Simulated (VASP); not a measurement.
A run of VASP 6.6.1 is set up as follows.

The input INCAR:

```
PREC = Accurate
ENCUT = 520
EDIFF = 1E-7
ISMEAR = 0
SIGMA = 0.05
LREAL = False
LASPH = True
NELM = 150
ALGO = Normal
ISIF = 2
LWAVE = False
LCHARG = True
LMAXMIX = 6
LDAU = True
LDAUTYPE = 2
LDAUL = 3 -1
LDAUU = 4 0
LDAUJ = 0 0
LDAUPRINT = 1
GGA = PE
LELF = True
LVHAR = True
NBANDS = 18
```

The input KPOINTS:

```
regular mesh
0
Gamma
  8 8 8
```

File POSCAR:

```
CmAs
1.0
    0.0000000000      2.9839789859      2.9839789859
    2.9839789859      0.0000000000      2.9839789859
    2.9839789859      2.9839789859      0.0000000000
Cm As
1 1
Direct
    0.5000000000      0.5000000000      0.5000000000
    0.0000000000      0.0000000000      0.0000000000
```

Potentials or basis: VASP PAW PBE potentials, release 64 (Cm, As).

Run with:

```sh
$ cat potpaw_PBE.64/Cm/POTCAR potpaw_PBE.64/As/POTCAR > POTCAR
$ mpirun -np 1 vasp_std > vasp.out
```

Estimate the pressure.

-4.7 GPa.

Estimate the band gap on the k mesh.

zero (an odd number of electrons rules out a gap without spin polarisation).

Eigenvalues of the final occupation matrices:
| site | spin | trace | eigenvalues |
| --- | --- | --- | --- |
| site 1 f | 1 | 3.54 | 0.01 0.19 0.19 0.19 0.99 0.99 0.99 |
| site 1 f | 2 | 3.54 | 0.01 0.19 0.19 0.19 0.99 0.99 0.99 |

Caveat: the cell stands under tension; spin-orbit coupling is left out, which moves the levels of the heavy elements; an odd number of electrons without spin polarisation forces a metal; a magnetic or distorted state may lie lower; U without spin polarisation on a metal has little footing; the U is typed as a test and isn't derived for this compound. Spin polarisation is off, so any magnetic state and its effect on volume and gap are missing.

Timing: the PBE+U single point behind this (2 atoms in its input) took 25 s of wall time on one MPI rank of Intel Xeon 6975P-C (Granite Rapids). The host was shared, so the time is rough.
